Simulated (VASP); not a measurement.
Set up this calculation in VASP 6.6.1, as the native input.

```
Task                   : single point
Functional             : PBE
Potentials or basis    : VASP PAW PBE potentials, release 64 (Al, Ga_d, N)
Cutoff                 : 600 eV
k mesh                 : 12 × 12 × 4
Occupations            : fermi-dirac, width 0.02 eV
Spin                   : no spin polarisation
Dipole correction      : no
Further INCAR settings : ALGO = Normal; EDIFF = 1e-06; NBANDS = 31
```

The structure of Al3GaN4 lies in POSCAR:

```
Al3GaN4
1.0
    3.1512717124      0.0000000000      0.0000000000
   -1.5756358562      2.7290813572      0.0000000000
    0.0000000000      0.0000000000     10.1620846906
Al Ga N
3 1 4
Direct
    0.3333333333      0.6666666667      0.0022200239
    0.3333333333      0.6666666667      0.4947570415
    0.6666666667      0.3333333333      0.2486732827
    0.6666666667      0.3333333333      0.7494218294
    0.3333333333      0.6666666667      0.1903978154
    0.3333333333      0.6666666667      0.6828410966
    0.6666666667      0.3333333333      0.4367296304
    0.6666666667      0.3333333333      0.9449592801
```

One way to write it, as run:

INCAR

```
SYSTEM = Al3GaN4
ALGO = Normal
EDIFF = 1E-6
ENCUT = 600
GGA = PE
GGA_COMPAT = .False.
ISIF = 2
ISMEAR = -1
LASPH = .True.
LCHARG = .False.
LREAL = .False.
LWAVE = .False.
NBANDS = 31
NELM = 120
PREC = Accurate
SIGMA = 0.02
```

KPOINTS

```
k-points
0
Gamma
  12 12 4
  0 0 0
```

Potentials or basis: VASP PAW PBE potentials, release 64 (Al, Ga_d, N).

The run is started by

```console
$ cat potpaw_PBE.64/Al/POTCAR potpaw_PBE.64/Ga_d/POTCAR potpaw_PBE.64/N/POTCAR > POTCAR
$ mpirun -np 1 vasp_std > vasp.out
```

Results of the run:

```yaml
Pressure: -0.3 GPa
Largest_force: 0.020 eV/Å
Band_gap_on_the_k_mesh: 3.17 eV
```

Wall time 4.4 min on 1 thread of Oxide Virtual Turin-like Processor, on a shared host, peak memory 0.34 GiB.
